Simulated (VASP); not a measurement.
# GaN in VASP: a series of runs, part 2 of 2

VASP 6.6.1. The steps go on from the part before.

### 3 Single point, r2SCAN (atom 1 moved by [-0.01, -0.01, -0.01] A)

Contents of POSCAR:

```
GaN
1.0
    0.0000000000      2.2489418147      2.2489418147
    2.2489418147      0.0000000000      2.2489418147
    2.2489418147      2.2489418147      0.0000000000
Ga N
1 1
Direct
   -0.0022232678     -0.0022232678     -0.0022232678
    0.2500000000      0.2500000000      0.2500000000
```

Contents of INCAR.step1:

```
PREC = Accurate
ENCUT = 660
ISMEAR = 0
SIGMA = 0.01
LREAL = F
LASPH = T
NELM = 120
NBANDS = 16
GGA = PE
ALGO = Normal
EDIFF = 1E-5
LWAVE = T
LCHARG = F
GGA_COMPAT = F
```

Contents of INCAR.step2:

```
PREC = Accurate
ENCUT = 660
EDIFF = 1E-6
ISMEAR = 0
SIGMA = 0.01
LREAL = F
LASPH = T
NELM = 120
ALGO = Normal
ISIF = 2
LWAVE = F
LCHARG = F
METAGGA = R2SCAN
LMIXTAU = T
NBANDS = 16
ISTART = 1
GGA_COMPAT = F
```

Contents of KPOINTS:

```
regular mesh
0
Gamma
  10 10 10
```

Potentials or basis: VASP PAW PBE potentials, release 64 (Ga_d, N).

Launch:

```bash
> cat potpaw_PBE.64/Ga_d/POTCAR potpaw_PBE.64/N/POTCAR > POTCAR
> cp INCAR.step1 INCAR
> mpirun -np 1 vasp_std > vasp.out
> cp INCAR.step2 INCAR
> mpirun -np 1 vasp_std > vasp.out
```

OUTCAR:

```text
PREC = Accurate
   ENCUT = 660
   EDIFF = 1E-6
   ISMEAR = 0
   LREAL = F
   LASPH = T
   NELM = 120
   ISIF = 2
   METAGGA = R2SCAN
   ISTART = 1

 ion  position               nearest neighbor table
   1  0.998  0.998  0.998-   2 1.94   2 1.94   2 1.94   2 1.96
   2  0.250  0.250  0.250-   1 1.94   1 1.94   1 1.94   1 1.96

  LATTYP: Found a face centered cubic cell.
 ALAT       =     4.4978836294

  Lattice vectors:

[... 639 lines left out ...]
     16      26.1845      0.00000

 [... further k-points ...]

------------------------ aborting loop because EDIFF is reached ----------------------------------------

  FORCE on cell =-STRESS in cart. coord.  units (eV):
  Direction    XX          YY          ZZ          XY          YZ          ZX
  --------------------------------------------------------------------------------------
  -------------------------------------------------------------------------------------
  Total        0.1618105      0.1618105      0.1618105     -0.0875423     -0.0875423     -0.0875423
  in kB       11.3960074     11.3960074     11.3960074     -6.1654347     -6.1654347     -6.1654347
  external PRESSURE =      11.3960074 kB  Pullay stress =       0.0000000 kB

 VOLUME and BASIS-vectors are now :
 -----------------------------------------------------------------------------
  energy-cutoff  :      660.00
  volume of cell :       22.75
      direct lattice vectors                 reciprocal lattice vectors
     0.000000000  2.248941815  2.248941815    -0.222326784  0.222326784  0.222326784
     2.248941815  0.000000000  2.248941815     0.222326784 -0.222326784  0.222326784
     2.248941815  2.248941815  0.000000000     0.222326784  0.222326784 -0.222326784

 POSITION                                       TOTAL-FORCE (eV/Angst)
 -----------------------------------------------------------------------------------
      4.48788      4.48788      4.48788         0.125443      0.125443      0.125443
      1.12447      1.12447      1.12447        -0.125443     -0.125443     -0.125443
 -----------------------------------------------------------------------------------
    total drift:                                0.003650      0.003650      0.003650

  FREE ENERGIE OF THE ION-ELECTRON SYSTEM (eV)
  ---------------------------------------------------
  free  energy   TOTEN  =       -21.8955564097 eV

  energy  without entropy=      -21.8955564097  energy(sigma->0) =      -21.89555641
```

Wall time 3.4 min (1 thread of Intel Xeon (Emerald Rapids), shared host); peak memory 0.21 GiB.

What came out:

```
Free energy            : -21.8956 eV
Pressure               : 1.1 GPa
Largest force          : 0.217 eV/Å
Band gap on the k mesh : 2.12 eV
```

Forces on the atoms (eV/Å):
```
Ga   0.125  0.125  0.125
N   -0.125 -0.125 -0.125
```

Levels at points of the mesh, in eV from the valence-band top:
```
           k point  band 6  band 7  band 8  band 9  band 10  band 11  band 12  band 13
(0.00, 0.00, 0.00)  -13.52   -0.06   -0.06    0.00     2.12    10.98    11.02    11.02
(0.50, 0.00, 0.00)  -12.39   -7.25   -1.09   -1.00     5.18     9.44    10.92    11.09
(0.50, 0.50, 0.50)  -12.39   -7.18   -1.04   -1.04     5.14     9.43    10.97    10.97
(0.50, 0.50, 0.00)  -12.01   -6.28   -2.86   -2.83     3.73     7.24    12.59    14.95
```

Caveat: the cell differs from its parent crystal (atom 1 moved by [-0.01, -0.01, -0.01] A); the PAW data sets were made with another functional, which shifts forces and pressure a little.

### 4 Single point, r2SCAN (z stretched by +0.5 %, x and y held)

Contents of POSCAR:

```
GaN
1.0
    0.0000000000      2.2489418147      2.2601865238
    2.2489418147      0.0000000000      2.2601865238
    2.2489418147      2.2489418147      0.0000000000
Ga N
1 1
Direct
    0.0000000000      0.0000000000      0.0000000000
    0.2500000000      0.2500000000      0.2500000000
```

Contents of INCAR.step1:

```
SYSTEM = GaN
  PREC = Accurate
  ENCUT = 660
  ISMEAR = 0
  SIGMA = 0.01
  LREAL = .FALSE.
  LASPH = .TRUE.
  NELM = 120
  NBANDS = 16
  GGA = PE
  ALGO = Normal
  EDIFF = 1E-5
  LWAVE = .TRUE.
  LCHARG = .FALSE.
  GGA_COMPAT = .FALSE.
```

Contents of INCAR.step2:

```
SYSTEM = GaN
  PREC = Accurate
  ENCUT = 660
  EDIFF = 1E-6
  ISMEAR = 0
  SIGMA = 0.01
  LREAL = .FALSE.
  LASPH = .TRUE.
  NELM = 120
  ALGO = Normal
  ISIF = 2
  LWAVE = .FALSE.
  LCHARG = .FALSE.
  METAGGA = R2SCAN
  LMIXTAU = .TRUE.
  NBANDS = 16
  ISTART = 1
  GGA_COMPAT = .FALSE.
```

Contents of KPOINTS:

```
regular mesh
0
G
  10 10 10
  0 0 0
```

Launch:

```bash
> cat potpaw_PBE.64/Ga_d/POTCAR potpaw_PBE.64/N/POTCAR > POTCAR
> cp INCAR.step1 INCAR
> mpirun -np 1 vasp_std > vasp.out
> cp INCAR.step2 INCAR
> mpirun -np 1 vasp_std > vasp.out
```

Run time: 3.4 min. Hardware: 1 thread of Intel Xeon 8481C, shared host; peak memory 0.2 GiB.

The run converged. Its results:

```
Free energy            : -21.8979 eV
Pressure               : 0.3 GPa
Band gap on the k mesh : 2.12 eV
```

Stress tensor (GPa, compression positive):
```
 0.48  0.00  0.00
 0.00  0.48  0.00
 0.00  0.00 -0.19
```

Levels at points of the mesh, in eV from the valence-band top:
```csv
k point,band 7,band 8,band 9,band 10,band 11,band 12
"(0.00, 0.00, 0.00)",-0.02,0.00,0.00,2.12,11.00,11.00
"(0.50, 0.00, 0.00)",-7.17,-1.03,-0.99,5.16,9.44,10.96
"(0.50, 0.50, 0.00)",-6.27,-2.77,-2.77,3.78,7.30,12.53
"(0.50, 0.00, 0.50)",-6.21,-2.81,-2.81,3.75,7.21,12.60
```

Caveat: the cell differs from its parent crystal (z stretched by +0.5 %, x and y held); the PAW data sets were made with another functional, which shifts forces and pressure a little.

### 5 Single point, r2SCAN (z stretched by -0.5 %, x and y held)

Contents of POSCAR:

```
GaN
1.0
    0.0000000000      2.2489418147      2.2376971056
    2.2489418147      0.0000000000      2.2376971056
    2.2489418147      2.2489418147      0.0000000000
Ga N
1 1
Direct
    0.0000000000      0.0000000000      0.0000000000
    0.2500000000      0.2500000000      0.2500000000
```

Contents of INCAR.step1:

```
SYSTEM = GaN
ALGO = Normal
EDIFF = 1E-5
ENCUT = 660
GGA = PE
GGA_COMPAT = .FALSE.
ISMEAR = 0
LASPH = .TRUE.
LCHARG = .FALSE.
LREAL = .FALSE.
LWAVE = .TRUE.
NBANDS = 16
NELM = 120
PREC = Accurate
SIGMA = 0.01
```

Contents of INCAR.step2:

```
SYSTEM = GaN
ALGO = Normal
EDIFF = 1E-6
ENCUT = 660
GGA_COMPAT = .FALSE.
ISIF = 2
ISMEAR = 0
ISTART = 1
LASPH = .TRUE.
LCHARG = .TRUE.
LELF = .TRUE.
LMIXTAU = .TRUE.
LREAL = .FALSE.
LVHAR = .TRUE.
LWAVE = .FALSE.
METAGGA = R2SCAN
NBANDS = 16
NELM = 120
PREC = Accurate
SIGMA = 0.01
```

Contents of KPOINTS:

```
k-points
0
G
  10 10 10
  0 0 0
```

Launch:

```bash
> cat potpaw_PBE.64/Ga_d/POTCAR potpaw_PBE.64/N/POTCAR > POTCAR
> cp INCAR.step1 INCAR
> mpirun -np 1 vasp_std > vasp.out
> cp INCAR.step2 INCAR
> mpirun -np 1 vasp_std > vasp.out
```

It took 2.5 min on 1 thread of Intel Xeon 8481C, shared host; peak memory 0.2 GiB.

The run converged. Its results:

```
Free energy            : -21.8961 eV
Pressure               : 2.3 GPa
Band gap on the k mesh : 2.18 eV
```

Stress tensor (GPa, compression positive):
```
2.06 0.00 0.00
0.00 2.06 0.00
0.00 0.00 2.70
```

Levels at points of the mesh, in eV from the valence-band top:
| k point | band 6 | band 7 | band 8 | band 9 | band 10 | band 11 | band 12 | band 13 |
| --- | --- | --- | --- | --- | --- | --- | --- | --- |
| (0.00, 0.00, 0.00) | -13.49 | -0.02 | -0.02 | 0.00 | 2.18 | 11.05 | 11.07 | 11.07 |
| (0.50, 0.00, 0.00) | -12.36 | -7.24 | -1.05 | -1.01 | 5.23 | 9.49 | 11.01 | 11.08 |
| (0.50, 0.50, 0.00) | -11.97 | -6.24 | -2.86 | -2.86 | 3.73 | 7.24 | 12.70 | 15.03 |
| (0.50, 0.00, 0.50) | -11.99 | -6.30 | -2.83 | -2.82 | 3.77 | 7.32 | 12.62 | 15.00 |

Caveat: the cell differs from its parent crystal (z stretched by -0.5 %, x and y held); the PAW data sets were made with another functional, which shifts forces and pressure a little.

### 6 Summary

| cell | gap on the mesh (eV) | pressure (GPa) |
| --- | --- | --- |
| a = 3.165 Å, angles 60.0°, 2 atoms, atomic positions A | 2.26 | 4.4 |
| a = 3.180 Å, angles 60.0°, 2 atoms, atomic positions B | 2.12 | 1.1 |
| a = 3.188, b = 3.188, c = 3.180 Å, angles 60.1, 60.1, 59.8°, 2 atoms, atomic positions A | 2.12 | 0.3 |
| a = 3.173, b = 3.173, c = 3.180 Å, angles 59.9, 59.9, 60.2°, 2 atoms, atomic positions A | 2.18 | 2.3 |

Alike in all rows: task single point; level r2SCAN; potentials or basis VASP PAW PBE potentials, release 64 (Ga_d, N); no spin polarisation; k mesh 10 × 10 × 10; cutoff (eV) 660; smearing gaussian 0.01 eV.

Caveats: the PAW data sets were made with another functional, which shifts forces and pressure a little; the cell stands under pressure (at least some runs).

Total energies depend on the potentials used, so only differences within one code and one set of settings carry meaning.
